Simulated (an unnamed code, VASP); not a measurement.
One calculation of TaOF, two programs

INCAR

```
SYSTEM = TaOF
PREC = Accurate
ENCUT = 520
EDIFF = 1E-7
ISMEAR = 0
SIGMA = 0.1
LREAL = .FALSE.
LASPH = .TRUE.
NELM = 100
ALGO = Normal
ISIF = 2
LWAVE = .FALSE.
LCHARG = .FALSE.
GGA = PE
NBANDS = 19
```

The input KPOINTS:

```
regular mesh
0
G
  6 6 4
  0 0 0
```

File POSCAR:

```
TaOF
1.0
    3.5019693200      0.0000000000      0.0000000000
   -1.7509846600      3.0327943900      0.0000000000
    0.0000000000      0.0000000000      3.9371075600
Ta O F
1 1 1
Direct
    0.3333333300      0.6666666700      0.5000000000
    0.6666666700      0.3333333300      0.0000000000
    0.0000000000      0.0000000000      0.5000000000
```

Input for the unnamed code:

```yaml
crystal:
  lattice:
    - [3.50196932, 0.0, 0.0]
    - [-1.75098466, 3.03279439, 0.0]
    - [0.0, 0.0, 3.93710756]
  atoms:
    - { symbol: Ta, position: [0.33333333, 0.66666667, 0.5] }
    - { symbol: O, position: [0.66666667, 0.33333333, 0.0] }
    - { symbol: F, position: [0.0, 0.0, 0.5] }
basis:
  ecutwfc: 420
kpoints:
  mp_grid: { grid: [6, 6, 4] }
hamiltonian:
  xc: pbe
scf:
  occupations: { method: gaussian, width: 0.1 }
  lower_state_search: "off"
output:
  forces: true
  stress: true
  eigenvalues: true
```

Change from the starting cell: species swapped into the SrCuGe type (P-6m2, No. 187).

Alike in both runs: task single point; functional PBE; k mesh 6 × 6 × 4; occupations gaussian, width 0.1 eV; no spin polarisation.

```csv
,VASP,unnamed code
version,VASP 6.6.1,unnamed code
potentials or method,"VASP PAW PBE potentials, release 64 (Ta_pv, O, F)","scalar-relativistic, plane waves, PAW"
plane-wave cutoff (eV),520,420
valence electrons in the cell,24,26
```

VASP gave:

- gap on the k mesh at the Fermi level (eV): none
- pressure (GPa): -10.5
- traceless stress, the component that is largest in VASP (GPa): -27.02

Q: Which values does the unnamed code return?

A: gap on the k mesh at the Fermi level (eV): none; pressure (GPa): -10.6; traceless stress, the component that is largest in VASP (GPa): -26.63.

A gap of «none» marks a metal or a gap that the smearing closes. VASP's potentials hold 24 valence electrons a cell and the unnamed code's 26, so a difference there can come from the potentials and not from the codes.

The k mesh is coarse, so the values compare programs but aren't converged. Neither program's run includes spin-orbit coupling.

Cost of the runs:

- unnamed code: 0.88 s of wall time on 1 thread of an Intel Xeon 6975P-C (Granite Rapids), started by `dft run input.yaml --threads 1 --pin off --max-ram 2560MiB --backend cpu --events-out ev --progress --plain --runs-dir out`.

Each time is that of a single run on a host shared with other jobs, which can slow it. A run may also have computed things that aren't shown. The unnamed code was a development build.
